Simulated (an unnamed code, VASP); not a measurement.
One calculation of Rb3LuTe4, two programs

```xyz
8
Lattice="6.8742 0.0000 0.0000 0.0000 6.8742 0.0000 0.0000 0.0000 6.8742" Properties=species:S:1:pos:R:3 pbc="T T T"
Rb    0.0000    0.0000    3.4371
Rb    0.0000    3.4371    0.0000
Rb    3.4371    0.0000    0.0000
Lu    3.4371    3.4371    3.4371
Te    0.0000    0.0000    0.0000
Te    3.4371    3.4371    0.0000
Te    3.4371    0.0000    3.4371
Te    0.0000    3.4371    3.4371
```

Change from the starting cell: species swapped into the Ba3SrO4 type (Pm-3m, No. 221).

Alike in both runs: functional PBE; k mesh 6 × 6 × 6; occupations gaussian, width 0.1 eV; no spin polarisation.

The unnamed code relaxed the structure, and its values are those at the end. VASP's run is a single point on that final structure, the one shown.

```csv
,VASP,unnamed code
version,VASP 6.6.1,unnamed code
potentials or method,"VASP PAW PBE potentials, release 64 (Rb_sv, Lu, Te)","scalar-relativistic, plane waves, PAW"
plane-wave cutoff (eV),520,420
valence electrons in the cell,76,116
```

```csv
,VASP,unnamed code,unnamed code less VASP
gap on the k mesh at the Fermi level (eV),none,none,-
pressure (GPa),0.0,0.0,-0.03
```

A gap of «none» marks a metal or a gap that the smearing closes. VASP's potentials hold 76 valence electrons a cell and the unnamed code's 116, so a difference there can come from the potentials and not from the codes.

Neither program's run includes spin-orbit coupling.

How long it took:

|  | unnamed code | VASP |
| --- | --- | --- |
| wall time | 268 s | not given |
| run on | 1 thread | 1 core |
| processor | Arm Neoverse N1 | Intel Xeon Platinum 8259CL (Skylake/Cascade Lake) |
| launch command | `dft run input.yaml --threads 1 --pin off --max-ram 2048MiB --backend cpu --events-out ev --progress --plain --runs-dir out` | `mpirun -np 1 vasp_std > vasp.out` |

Each run was timed once on a shared host, so it is rough. The unnamed code's time covers its whole relaxation, of 4 steps. The unnamed code was a development build. These times show the scale of the cost.
